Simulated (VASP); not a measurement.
Wanted: the native input for a VASP 6.6.1 run.

| Quantity | Value |
| --- | --- |
| Task | relaxation of cell and atoms |
| Functional | PBE |
| Potentials or basis | VASP PAW PBE potentials, release 64 (Bi_d, Cl, O) |
| Cutoff | 600 eV |
| k mesh | 4 × 4 × 4 |
| Occupations | gaussian, width 0.1 eV |
| Spin | no spin polarisation |
| Dipole correction | no |
| Further INCAR settings | ALGO = Fast; EDIFF = 1e-06; IBRION = 2; EDIFFG = -0.04; NSW = 90; ISIF = 3 |

The structure of BiCl3O lies in POSCAR:

```
BiCl3O
1.0
    4.8387437900      0.0000000000      0.0000000000
    0.0000000000      4.8387437900      0.0000000000
    0.0000000000      0.0000000000      4.8387437900
Bi Cl O
1 3 1
Direct
    0.5000000000      0.5000000000      0.5000000000
    0.0000000000      0.5000000000      0.5000000000
    0.5000000000      0.0000000000      0.5000000000
    0.5000000000      0.5000000000      0.0000000000
    0.0000000000      0.0000000000      0.0000000000
```

The cell was generated, and may not be a known phase.

The input as run:

INCAR

```
SYSTEM = BiCl3O
  PREC = Accurate
  ENCUT = 600
  EDIFF = 1E-6
  ISMEAR = 0
  SIGMA = 0.1
  LREAL = .False.
  LASPH = .True.
  NELM = 80
  ALGO = Fast
  ISIF = 3
  LWAVE = .False.
  LCHARG = .False.
  GGA = PE
  IBRION = 2
  NSW = 90
  EDIFFG = -0.04
```

KPOINTS

```
Automatic mesh
0
Gamma
  4 4 4
  0 0 0
```

Potentials or basis: VASP PAW PBE potentials, release 64 (Bi_d, Cl, O).

The run is started by

```console
$ cat potpaw_PBE.64/Bi_d/POTCAR potpaw_PBE.64/Cl/POTCAR potpaw_PBE.64/O/POTCAR > POTCAR
$ mpirun -np 1 vasp_std > vasp.out
```

Results of the run:

| Item | Value |
| --- | --- |
| Relaxed volume | 31.38 Å³/atom |
| Relaxed cell | a = 5.394 Å, b = 5.394 Å, c = 5.394 Å, α = 90.00°, β = 90.00°, γ = 90.00° |
| Space group after relaxing (to 0.1 Å) | Pm-3m (No. 221) |
| Energy gained by relaxing | 396.7 meV/atom |
| Ionic steps | 4 |
| Pressure after relaxing | 0.0 GPa |
| Band gap on the k mesh | zero (bands 21 and 22 overlap by 0.06 eV) |

Caveat: the volume moved by over 15 % at a fixed basis, so the end points are rough; spin-orbit coupling is left out, which moves the levels of the heavy elements.

Wall time 2.9 min on 1 thread of Oxide Virtual Turin-like Processor, with other jobs on the host, peak memory 0.22 GiB.
